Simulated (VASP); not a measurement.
# Mg3ZnTe4 (P3m1) in VASP: a series of runs

The runs below take Mg3ZnTe4 through single point, relaxation of cell and atoms, with PBE.

Everything below comes from runs of VASP 6.6.1. Logs are shortened: lines on timing, memory, paths and dates and some standing lists are left out, and cuts for length are marked.

**1. The cell of the first run**

It takes space group P3m1 (No. 156, trigonal). Conventional cell: a = 4.538 Å, b = 4.538 Å, c = 14.911 Å, α = 90.00°, β = 90.00°, γ = 120.00°. Mg (site symmetry 3m) has 4 Te at 2.80 to 2.83 Å within 3.7 Å. Within 3.7 Å of Mg (site symmetry 3m) lie 4 Te at 2.79 to 2.82 Å. Within 3.7 Å of Mg (site symmetry 3m) lie 4 Te at 2.80 to 2.82 Å. Zn (site symmetry 3m) has 4 Te at 2.69 to 2.75 Å within 3.5 Å. Te (site symmetry 3m) has 3 Zn at 2.75 Å and 1 Mg at 2.83 Å within 3.6 Å. Within 3.7 Å of Te (site symmetry 3m) lie 4 Mg at 2.80 to 2.82 Å. Te (site symmetry 3m) has 1 Zn at 2.69 Å and 3 Mg at 2.79 Å within 3.5 Å. Te (site symmetry 3m) has 4 Mg at 2.80 to 2.82 Å within 3.7 Å.

**2. Single point, PBE**

INCAR

```
SYSTEM = Mg3ZnTe4
PREC     = Accurate       ! precision mode
ENCUT    = 520            ! plane-wave cutoff, eV
EDIFF    = 1E-7           ! SCF threshold, eV
ISMEAR   = 0              ! smearing method
SIGMA    = 0.02           ! smearing width, eV
LREAL    = .FALSE.        ! projectors in reciprocal space
LASPH    = .TRUE.         ! aspherical terms in the spheres
NELM     = 100            ! most SCF steps
ALGO     = Normal         ! electronic algorithm
ISIF     = 2              ! what is computed and relaxed
LWAVE    = .FALSE.        ! write WAVECAR
LCHARG   = .FALSE.        ! write CHGCAR
GGA      = PE             ! functional
NBANDS   = 31             ! bands
```

KPOINTS

```
regular mesh
0
G
  6 6 2
  0 0 0
```

POSCAR

```
Mg3ZnTe4
1.0
    4.5375218323      0.0000000000      0.0000000000
   -2.2687609162      3.9296091770      0.0000000000
    0.0000000000      0.0000000000     14.9108315321
Mg Zn Te
3 1 4
Direct
    0.3333333333      0.6666666667      0.0049172377
    0.3333333333      0.6666666667      0.4954431069
    0.6666666667      0.3333333333      0.7502886767
    0.6666666667      0.3333333333      0.2503805200
    0.3333333333      0.6666666667      0.1947551092
    0.3333333333      0.6666666667      0.6844971379
    0.6666666667      0.3333333333      0.4304960121
    0.6666666667      0.3333333333      0.9392221994
```

Potentials or basis: VASP PAW PBE potentials, release 64 (Mg, Zn, Te).

Started as:

```sh
$ cat potpaw_PBE.64/Mg/POTCAR potpaw_PBE.64/Zn/POTCAR potpaw_PBE.64/Te/POTCAR > POTCAR
$ mpirun -np 1 vasp_std > vasp.out
```

OUTCAR:

```text
SYSTEM = Mg3ZnTe4
   PREC = Accurate
   ENCUT = 520
   EDIFF = 1E-7
   ISMEAR = 0
   LREAL = .FALSE.
   LASPH = .TRUE.
   NELM = 100
   ISIF = 2
   GGA = PE

 ion  position               nearest neighbor table
   1  0.333  0.667  0.005-   8 2.80   8 2.80   8 2.80   5 2.83
   2  0.333  0.667  0.495-   7 2.79   7 2.79   7 2.79   6 2.82
   3  0.667  0.333  0.750-   6 2.80   6 2.80   6 2.80   8 2.82
   4  0.667  0.333  0.250-   7 2.69   5 2.75   5 2.75   5 2.75
   5  0.333  0.667  0.195-   4 2.75   4 2.75   4 2.75   1 2.83
   6  0.333  0.667  0.684-   3 2.80   3 2.80   3 2.80   2 2.82
   7  0.667  0.333  0.430-   4 2.69   2 2.79   2 2.79   2 2.79
   8  0.667  0.333  0.939-   1 2.80   1 2.80   1 2.80   3 2.82

  LATTYP: Found a hexagonal cell.
 ALAT       =     4.5375218323
 C/A-ratio  =     3.2861178597

  Lattice vectors:

 A1 = (   4.5375218323,   0.0000000000,   0.0000000000)
 A2 = (  -2.2687609162,   3.9296091770,   0.0000000000)
 A3 = (   0.0000000000,   0.0000000000,  14.9108315321)

Analysis of symmetry for initial positions (statically):
=====================================================================
 Subroutine PRICEL returns:
 Original cell was already a primitive cell.

 Routine SETGRP: Setting up the symmetry group for a
 hexagonal supercell.

 Subroutine GETGRP returns: Found  6 space group operations
 (whereof  6 operations were pure point group operations)
 out of a pool of 24 trial point group operations.

The static configuration has the point symmetry C_3v.

Analysis of symmetry for dynamics (positions and initial velocities):
=====================================================================
 Subroutine PRICEL returns:
 Original cell was already a primitive cell.

 Routine SETGRP: Setting up the symmetry group for a
 hexagonal supercell.

 Subroutine GETGRP returns: Found  6 space group operations
 (whereof  6 operations were pure point group operations)
 out of a pool of 24 trial point group operations.

The dynamic configuration has the point symmetry C_3v.

 Subroutine INISYM returns: Found  6 space group operations
 (whereof  6 operations are pure point group operations),
 and found     1 'primitive' translations

----------------------------------------------------------------------------------------

                                     Primitive cell

  volume of cell :     265.8704

  direct lattice vectors                    reciprocal lattice vectors
     4.537521832  0.000000000  0.000000000     0.220384615  0.127239117  0.000000000
    -2.268760916  3.929609177  0.000000000     0.000000000  0.254478233  0.000000000
     0.000000000  0.000000000 14.910831532     0.000000000  0.000000000  0.067065341

  length of vectors
     4.537521832  4.537521832 14.910831532     0.254478233  0.254478233  0.067065341

  position of ions in fractional coordinates (direct lattice)
     0.333333333  0.666666667  0.004917238
     0.333333333  0.666666667  0.495443107
     0.666666667  0.333333333  0.750288677
     0.666666667  0.333333333  0.250380520
     0.333333333  0.666666667  0.194755109
     0.333333333  0.666666667  0.684497138
     0.666666667  0.333333333  0.430496012
     0.666666667  0.333333333  0.939222199

  ion indices of the primitive-cell ions
   primitive index   ion index
                 1           1
                 2           2
                 3           3
                 4           4
                 5           5
                 6           6
                 7           7
                 8           8

----------------------------------------------------------------------------------------

 KPOINTS: regular mesh

Automatic generation of k-mesh.
 Grid dimensions read from file:
 generate k-points for:    6    6    2

 Generating k-lattice:

  Cartesian coordinates                     Fractional coordinates (reciprocal lattice)
     0.036730769  0.021206519  0.000000000     0.166666667  0.000000000  0.000000000
     0.000000000  0.042413039  0.000000000     0.000000000  0.166666667  0.000000000
     0.000000000  0.000000000  0.033532670     0.000000000  0.000000000  0.500000000

  Length of vectors
     0.042413039  0.042413039  0.033532670

  Shift w.r.t. Gamma in fractional coordinates (k-lattice)
     0.000000000  0.000000000  0.000000000

 Subroutine IBZKPT returns following result:
 ===========================================

 Found     14 irreducible k-points:

 Following reciprocal coordinates:
            Coordinates               Weight
  0.000000  0.000000  0.000000      1.000000
  0.166667 -0.000000  0.000000      6.000000
  0.333333 -0.000000  0.000000      6.000000
  0.500000  0.000000  0.000000      3.000000
  0.166667  0.166667  0.000000      6.000000
  0.333333  0.166667  0.000000     12.000000
  0.333333  0.333333  0.000000      2.000000
  0.000000  0.000000  0.500000      1.000000
  0.166667 -0.000000  0.500000      6.000000
  0.333333 -0.000000  0.500000      6.000000
  0.500000  0.000000  0.500000      3.000000
  0.166667  0.166667  0.500000      6.000000
  0.333333  0.166667  0.500000     12.000000
  0.333333  0.333333  0.500000      2.000000
   k-points           NKPTS =     14   k-points in BZ     NKDIM =     14   number of bands    NBANDS=     31
   number of dos      NEDOS =    301   number of ions     NIONS =      8
   total plane-waves  NPLWV = 145152
   dimension x,y,z NGX =    36 NGY =   36 NGZ =  112
   dimension x,y,z NGXF=    72 NGYF=   72 NGZF=  224
   ions per type =               3   1   4
   NGX,Y,Z   is equivalent  to a cutoff of  13.19, 13.19, 12.49 a.u.
   NGXF,Y,Z  is equivalent  to a cutoff of  26.38, 26.38, 24.97 a.u.
 SYSTEM =  Mg3ZnTe4
   PREC   = accura    normal or accurate (medium, high low for compatibility)
   ISTART =      0    job   : 0-new  1-cont  2-samecut
   ICHARG =      2    charge: 1-file 2-atom 10-const
   ISPIN  =      1    spin polarized calculation?
   LNONCOLLINEAR =      F non collinear calculations
   LSORBIT =      F    spin-orbit coupling
   LASPH  =      T    aspherical Exc in radial PAW
   ENCUT  =  520.0 eV  38.22 Ry    6.18 a.u.   8.44  8.44 27.72*2*pi/ulx,y,z
   NELM   =    100;   NELMIN=  2; NELMDL= -5     # of ELM steps
   EDIFF  = 0.1E-06   stopping-criterion for ELM
   LREAL  =      F    real-space projection
   EDIFFG = 0.1E-05   stopping-criterion for IOM
   NSW    =      0    number of steps for IOM
   IBRION =     -1    ionic relax: 0-MD 1-quasi-New 2-CG
   NFREE  =      0    steps in history (QN), initial steepest desc. (CG)
   ISIF   =      2    stress and relaxation
   ISYM   =      2    0-nonsym 1-usesym 2-fastsym
   POTIM  = 0.5000    time-step for ionic-motion
   TEBEG  =    0.0;   TEEND  =   0.0 temperature during run
   PSTRESS=    0.0 pullay stress
   NELECT =      42.0000    total number of electrons
   NUPDOWN=      -1.0000    fix difference up-down
   EMIN   =  10.00;   EMAX   =-10.00  energy-range for DOS
   EFERMI =   0.00;   METHOD = LEGACY
   ISMEAR =     0;   SIGMA  =   0.02  broadening in eV -4-tet -1-fermi 0-gaus
   EFERMI_NEDOS =   21; number of points for ismear=-14 and -15
   IALGO  =     38    algorithm
   IMIX   =      4    mixing-type and parameters
     AMIX     =   0.40;   BMIX     =  1.00
     AMIX_MAG =   1.60;   BMIX_MAG =  1.00
  volume/ion in A,a.u.               =      33.23       224.27
  Fermi-wavevector in a.u.,A,eV,Ry     =   0.884982  1.672374 10.655998  0.783194
  Thomas-Fermi vector in A             =   2.005955
   LORBIT       =      0    0 simple, 1 ext, 2 COOP (PROOUT), +10 PAW based schemes
   GGA     = PE    functional components
   LHFCALC =     F    Hartree Fock is set to
   AEXX    =    0.0000 exact exchange contribution
   IVDW    =     0    specifies the selected vdW correction
   LEPSILON=     F    determine dielectric tensor
   LRPA    =     F    only Hartree local field effects (RPA)
 non-spin polarized calculation
 Gauss-broadening in eV      SIGMA  =   0.02
  energy-cutoff  :      520.00
  volume of cell :      265.87
 maximum number of plane-waves:      7213
 NGX is ok and might be reduce to    36
   NGX = 17   NGY = 17   NGZ = 55

 number of electron      42.0000014 magnetization

 Free energy of the ion-electron system (eV)
  ---------------------------------------------------
  ext. energy  EPLUGINS =         0.00000000
  ---------------------------------------------------
  free energy    TOTEN  =       -24.29222298 eV

  energy without entropy =      -24.29222298  energy(sigma->0) =      -24.29222298

 E-fermi :   2.1319     XC(G=0):  -7.9861

 val. band max:        2.0443113396   @ k =   0.0000   0.0000   0.0000
 cond. band min:       3.5187396883   @ k =   0.0000   0.0000   0.0000
 fundamental gap:      1.4744283487
 Fermi energy:         2.1318516738

 k-point     1 :       0.0000    0.0000    0.0000
  band No.  band energies     occupation
      1      -8.5500      2.00000
      2      -8.1925      2.00000
      3      -8.1201      2.00000
      4      -7.8336      2.00000
      5      -4.2404      2.00000
      6      -4.2404      2.00000
[... 23 lines left out ...]
     30       7.3732      0.00000
     31       7.5034      0.00000

 k-point     2 :       0.1667   -0.0000    0.0000
  band No.  band energies     occupation
      1      -8.4287      2.00000
      2      -8.0901      2.00000
      3      -8.0250      2.00000
      4      -7.7648      2.00000
      5      -4.2263      2.00000
      6      -4.2253      2.00000
[... 23 lines left out ...]
     30       7.3980      0.00000
     31       7.8882      0.00000

 k-point     3 :       0.3333   -0.0000    0.0000
  band No.  band energies     occupation
      1      -8.1441      2.00000
      2      -7.8668      2.00000
      3      -7.8149      2.00000
      4      -7.6360      2.00000
      5      -4.1970      2.00000
      6      -4.1864      2.00000
[... 363 lines left out ...]
     30       7.4619      0.00000
     31       7.6390      0.00000

 k-point    14 :       0.3333    0.3333    0.5000
  band No.  band energies     occupation
      1      -7.8646      2.00000
      2      -7.7085      2.00000
      3      -7.5976      2.00000
      4      -7.5942      2.00000
      5      -4.1848      2.00000
      6      -4.1391      2.00000
[... 23 lines left out ...]
     30       8.3491      0.00000
     31       8.3895      0.00000

------------------------ aborting loop because EDIFF is reached ----------------------------------------

  FORCE on cell =-STRESS in cart. coord.  units (eV):
  Direction    XX          YY          ZZ          XY          YZ          ZX
  --------------------------------------------------------------------------------------
  -------------------------------------------------------------------------------------
  Total        0.0187059      0.0187059      0.0186064     -0.0000000      0.0000000      0.0000000
  in kB        0.1127245      0.1127245      0.1121252     -0.0000000      0.0000000      0.0000000
  external PRESSURE =       0.1125247 kB  Pullay stress =       0.0000000 kB

 VOLUME and BASIS-vectors are now :
 -----------------------------------------------------------------------------
  energy-cutoff  :      520.00
  volume of cell :      265.87
      direct lattice vectors                 reciprocal lattice vectors
     4.537521832  0.000000000  0.000000000     0.220384615  0.127239117  0.000000000
    -2.268760916  3.929609177  0.000000000     0.000000000  0.254478233  0.000000000
     0.000000000  0.000000000 14.910831532     0.000000000  0.000000000  0.067065341

 POSITION                                       TOTAL-FORCE (eV/Angst)
 -----------------------------------------------------------------------------------
     -0.00000      2.61974      0.07332        -0.000000      0.000000      0.000704
     -0.00000      2.61974      7.38747         0.000000     -0.000000      0.001426
      2.26876      1.30987     11.18743         0.000000      0.000000     -0.000739
      2.26876      1.30987      3.73338        -0.000000     -0.000000     -0.003452
     -0.00000      2.61974      2.90396         0.000000     -0.000000     -0.009821
     -0.00000      2.61974     10.20642        -0.000000      0.000000      0.000730
      2.26876      1.30987      6.41905         0.000000     -0.000000      0.010846
      2.26876      1.30987     14.00458         0.000000     -0.000000      0.000306
 -----------------------------------------------------------------------------------
    total drift:                                0.000001     -0.000000     -0.000090

  FREE ENERGIE OF THE ION-ELECTRON SYSTEM (eV)
  ---------------------------------------------------
  free  energy   TOTEN  =       -24.2922229757 eV

  energy  without entropy=      -24.2922229757  energy(sigma->0) =      -24.29222298
```

Run time: 1.8 min. Hardware: 1 thread of Intel Xeon Platinum 8488C (Sapphire Rapids), shared host; peak memory 0.44 GiB.

Results:

| Item | Value |
| --- | --- |
| Free energy | -24.2922 eV |
| Pressure | 0.0 GPa |
| Largest force | 0.011 eV/Å |
| Band gap on the k mesh | 1.47 eV |

Forces on the atoms (eV/Å):
```
Mg   0.000  0.000  0.001
Mg   0.000  0.000  0.001
Mg   0.000  0.000 -0.001
Zn   0.000  0.000 -0.003
Te   0.000  0.000 -0.010
Te   0.000  0.000  0.001
Te   0.000  0.000  0.011
Te   0.000  0.000  0.000
```

Levels at points of the mesh, in eV from the valence-band top:
```csv
k point,band 18,band 19,band 20,band 21,band 22,band 23,band 24,band 25
"(0.00, 0.00, 0.00)",-0.31,-0.09,0.00,0.00,1.47,2.56,3.15,3.39
"(0.50, 0.00, 0.00)",-1.09,-0.99,-0.97,-0.56,2.41,3.05,3.07,3.59
"(0.00, 0.00, 0.50)",-0.22,-0.22,-0.03,-0.03,1.68,3.00,3.07,3.11
"(0.50, 0.00, 0.50)",-0.99,-0.90,-0.77,-0.66,2.38,3.02,3.07,3.21
```

Caveat: spin-orbit coupling is left out, which moves the levels of the heavy elements. A k mesh can miss the band edges.

(Part 1 of 2 ends here.)
